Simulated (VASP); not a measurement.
# Cd in VASP: single point with PBE

Aim: the single point of Cd with PBE.

All numbers are computed with VASP 6.6.1; they aren't measurements. Logs are shortened: lines on timing, memory, paths and dates and some standing lists are left out, and cuts for length are marked.

## Step 1: The cell of the first run

The cell holds a sheet with vacuum, 3 atoms: a = 5.906 Å, b = 5.906 Å, c = 23.800 Å, α = 90.00°, β = 90.00°, γ = 120.00°.

## Step 2: Single point, PBE

Contents of INCAR:

```
SYSTEM = Cd
  PREC = Accurate
  ENCUT = 400
  EDIFF = 1E-6
  ISMEAR = 0
  SIGMA = 0.1
  LREAL = .FALSE.
  LASPH = .TRUE.
  NELM = 120
  ALGO = Normal
  ISIF = 2
  LWAVE = .FALSE.
  LCHARG = .FALSE.
  LDIPOL = .TRUE.
  IDIPOL = 3
  DIPOL = 0.5 0.5 0.294
  GGA = PE
  NBANDS = 25
  GGA_COMPAT = .FALSE.
  NELMDL = -8
```

Contents of KPOINTS:

```
Automatic mesh
0
G
  12 12 1
  0 0 0
```

Contents of POSCAR:

```
Cd
1.0
    5.9064561474      0.0000002716      0.0000000000
   -2.9532283089      5.1151409342      0.0000000000
    0.0000000000      0.0000000000     23.8000000000
Cd
3
Direct
    0.0000000000      0.5000000000      0.2941176471
    0.5000000000      0.0000000000      0.2941176471
    0.5000000000      0.5000000000      0.2941176471
```

Potentials or basis: VASP PAW PBE potentials, release 64 (Cd).

Run with:

```
cat potpaw_PBE.64/Cd/POTCAR > POTCAR
mpirun -np 1 vasp_std > vasp.out
```

OUTCAR:

```text
SYSTEM = Cd
   PREC = Accurate
   ENCUT = 400
   EDIFF = 1E-6
   ISMEAR = 0
   LREAL = .FALSE.
   LASPH = .TRUE.
   NELM = 120
   ISIF = 2
   GGA = PE
   NELMDL = -8

 ion  position               nearest neighbor table
   1  0.000  0.500  0.294-   3 2.95   3 2.95   2 2.95   2 2.95
   2  0.500  0.000  0.294-   3 2.95   3 2.95   1 2.95   1 2.95
   3  0.500  0.500  0.294-   1 2.95   1 2.95   2 2.95   2 2.95

  LATTYP: Found a hexagonal cell.
 ALAT       =     5.9064561474
 C/A-ratio  =     4.0294889873

  Lattice vectors:

 A1 = (   5.9064561474,   0.0000002716,   0.0000000000)
 A2 = (  -2.9532283089,   5.1151409342,   0.0000000000)
 A3 = (   0.0000000000,   0.0000000000,  23.8000000000)

Analysis of symmetry for initial positions (statically):
=====================================================================
 Subroutine PRICEL returns:
 Original cell was already a primitive cell.

 Routine SETGRP: Setting up the symmetry group for a
 hexagonal supercell.

 Subroutine GETGRP returns: Found 24 space group operations
 (whereof 12 operations were pure point group operations)
 out of a pool of 24 trial point group operations.

The static configuration has the point symmetry C_6v.
 The point group associated with its full space group is D_6h.

Analysis of symmetry for dynamics (positions and initial velocities):
=====================================================================
 Subroutine PRICEL returns:
 Original cell was already a primitive cell.

 Routine SETGRP: Setting up the symmetry group for a
 hexagonal supercell.

 Subroutine GETGRP returns: Found 24 space group operations
 (whereof 12 operations were pure point group operations)
 out of a pool of 24 trial point group operations.

The dynamic configuration has the point symmetry C_6v.
 The point group associated with its full space group is D_6h.

 Subroutine INISYM returns: Found 24 space group operations
 (whereof 12 operations are pure point group operations),
 and found     1 'primitive' translations

----------------------------------------------------------------------------------------

                                     Primitive cell

  volume of cell :     719.0541

  direct lattice vectors                    reciprocal lattice vectors
     5.906456147  0.000000272  0.000000000     0.169306255  0.097749023  0.000000000
    -2.953228309  5.115140934  0.000000000    -0.000000009  0.195498030  0.000000000
     0.000000000  0.000000000 23.800000000     0.000000000  0.000000000  0.042016807

  length of vectors
     5.906456147  5.906456147 23.800000000     0.195498030  0.195498030  0.042016807

[... 84 lines left out ...]
   POTIM  = 0.5000    time-step for ionic-motion
   TEBEG  =    0.0;   TEEND  =   0.0 temperature during run
   PSTRESS=    0.0 pullay stress
   NELECT =      36.0000    total number of electrons
   NUPDOWN=      -1.0000    fix difference up-down
   EMIN   =  10.00;   EMAX   =-10.00  energy-range for DOS
   EFERMI =   0.00;   METHOD = LEGACY
   ISMEAR =     0;   SIGMA  =   0.10  broadening in eV -4-tet -1-fermi 0-gaus
   EFERMI_NEDOS =   21; number of points for ismear=-14 and -15
   IALGO  =     38    algorithm
   IMIX   =      4    mixing-type and parameters
     AMIX     =   0.40;   BMIX     =  1.00
     AMIX_MAG =   1.60;   BMIX_MAG =  1.00
  volume/ion in A,a.u.               =     239.68      1617.47
  Fermi-wavevector in a.u.,A,eV,Ry     =   0.603377  1.140216  4.953383  0.364063
  Thomas-Fermi vector in A             =   1.656335
   LORBIT       =      0    0 simple, 1 ext, 2 COOP (PROOUT), +10 PAW based schemes
   GGA     = PE    functional components
   LHFCALC =     F    Hartree Fock is set to
   AEXX    =    0.0000 exact exchange contribution
   IVDW    =     0    specifies the selected vdW correction
   LEPSILON=     F    determine dielectric tensor
   LRPA    =     F    only Hartree local field effects (RPA)
 non-spin polarized calculation
 Gauss-broadening in eV      SIGMA  =   0.10
  energy-cutoff  :      400.00
  volume of cell :      719.05
 maximum number of plane-waves:     13115
 NGX is ok and might be reduce to    40

 dipolmoment           0.000000      0.000000      0.000001 electrons x Angstroem

 number of electron      35.9999988 magnetization

 dipolmoment           0.000000      0.000000     -0.000000 electrons x Angstroem

 Free energy of the ion-electron system (eV)
  ---------------------------------------------------
  ext. energy  EPLUGINS =         0.00000000
  ---------------------------------------------------
  free energy    TOTEN  =        -0.80068894 eV

  energy without entropy =       -0.79071004  energy(sigma->0) =       -0.79569949

 E-fermi :  -2.7762     XC(G=0):  -1.7270

 val. band max:       -2.8164885158   @ k =   0.0833   0.0833   0.0000
 cond. band min:      -2.7732959843   @ k =   0.0833   0.0833   0.0000
 fundamental gap:      0.0431925315
 Fermi energy:        -2.7761901441

 k-point     1 :       0.0000    0.0000    0.0000
  band No.  band energies     occupation
      1     -12.5497      2.00000
      2     -12.2112      2.00000
      3     -12.2112      2.00000
      4     -12.0431      2.00000
      5     -11.8027      2.00000
      6     -11.7438      2.00000
[... 521 lines left out ...]
     24       1.3166      0.00000
     25       1.9315      0.00000

------------------------ aborting loop because EDIFF is reached ----------------------------------------

 vacuum level on the upper side and lower side of the slab       (xc-potential included)        -0.012        -0.012

  FORCE on cell =-STRESS in cart. coord.  units (eV):
  Direction    XX          YY          ZZ          XY          YZ          ZX
  --------------------------------------------------------------------------------------
  -------------------------------------------------------------------------------------
  Total       -0.2435052     -0.2435052     -0.3742931     -0.0000000     -0.0000000      0.0000000
  in kB       -0.5425720     -0.5425720     -0.8339900     -0.0000000     -0.0000000      0.0000000
  external PRESSURE =      -0.6397113 kB  Pullay stress =       0.0000000 kB

 VOLUME and BASIS-vectors are now :
 -----------------------------------------------------------------------------
  energy-cutoff  :      400.00
  volume of cell :      719.05
      direct lattice vectors                 reciprocal lattice vectors
     5.906456147  0.000000272  0.000000000     0.169306255  0.097749023  0.000000000
    -2.953228309  5.115140934  0.000000000    -0.000000009  0.195498030  0.000000000
     0.000000000  0.000000000 23.800000000     0.000000000  0.000000000  0.042016807

 POSITION                                       TOTAL-FORCE (eV/Angst)
 -----------------------------------------------------------------------------------
     -1.47661      2.55757      7.00000        -0.000000     -0.000000      0.000000
      2.95323      0.00000      7.00000         0.000000     -0.000000     -0.000000
      1.47661      2.55757      7.00000        -0.000000      0.000000      0.000000
 -----------------------------------------------------------------------------------
    total drift:                               -0.000000     -0.000000     -0.000082

  FREE ENERGIE OF THE ION-ELECTRON SYSTEM (eV)
  ---------------------------------------------------
  free  energy   TOTEN  =        -0.8006889437 eV

  energy  without entropy=       -0.7907100378  energy(sigma->0) =       -0.79569949

 vacuum level on the upper side and lower side of the slab         0.578         0.578
```

stdout:

```text
POSCAR found type information on POSCAR Cd
 POSCAR found :  1 types and       3 ions
 scaLAPACK will be used
 LDA part: xc-table for (Slater+PW92), standard interpolation
 POSCAR, INCAR and KPOINTS ok, starting setup
 FFT: planning ... GRIDC
 FFT: planning ... GRID_SOFT
 FFT: planning ... GRID
 WAVECAR not read
 entering main loop
```

Wall time 7.9 min (1 thread of Intel Xeon 8481C, shared host); peak memory 0.62 GiB.

Results:

* Free energy: -0.8007 eV
* Band gap on the k mesh: zero (filled and empty bands touch)

Levels at points of the mesh, in eV from the Fermi level:
```csv
k point,band 15,band 16,band 17,band 18,band 19,band 20,band 21,band 22
"(0.00, 0.00, 0.00)",-8.00,-5.53,-0.65,-0.17,0.65,0.65,1.31,1.31
"(0.50, 0.00, 0.00)",-8.32,-4.58,-3.78,-0.63,0.26,1.02,1.91,4.19
```

The gap in the log of VASP goes by the Fermi energy; the results here count the filled bands.